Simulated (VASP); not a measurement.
Here is a VASP 6.6.1 calculation.

INCAR

```
  PREC = Accurate
  ENCUT = 500
  EDIFF = 1E-6
  ISMEAR = -1
  SIGMA = 0.06122561905347299
  LREAL = F
  LASPH = T
  NELM = 120
  ALGO = Normal
  ISIF = 2
  LWAVE = F
  LCHARG = F
  GGA = PE
  NBANDS = 12
  GGA_COMPAT = F
```

The input KPOINTS:

```
Automatic mesh
0
Gamma
  23 23 23
```

Contents of POSCAR:

```
Cr
1.0
    2.3392300289      0.0000000000      0.0000000000
    0.0000000000      2.3392300289      0.0000000000
    0.0000000000      0.0000000000      2.3392300289
Cr
1
Direct
    0.0000000000      0.0000000000      0.0000000000
```

Potentials or basis: VASP PAW PBE potentials, release 64 (Cr_pv).

Command:

```sh
$ cat potpaw_PBE.64/Cr_pv/POTCAR > POTCAR
$ mpirun -np 1 vasp_std > vasp.out
```

Q: Predict the pressure.

A: -0.1 GPa.

Q: Estimate the band gap on the k mesh.

A: Zero (bands 6 and 7 overlap by 1.68 eV).

Caveat: the run has no spin polarisation. Spin polarisation is off, so any magnetic state and its effect on volume and gap are missing.

The PBE single point behind this took 61 s (wall time) on one MPI rank of AMD EPYC 7R13. The host was shared with other jobs.
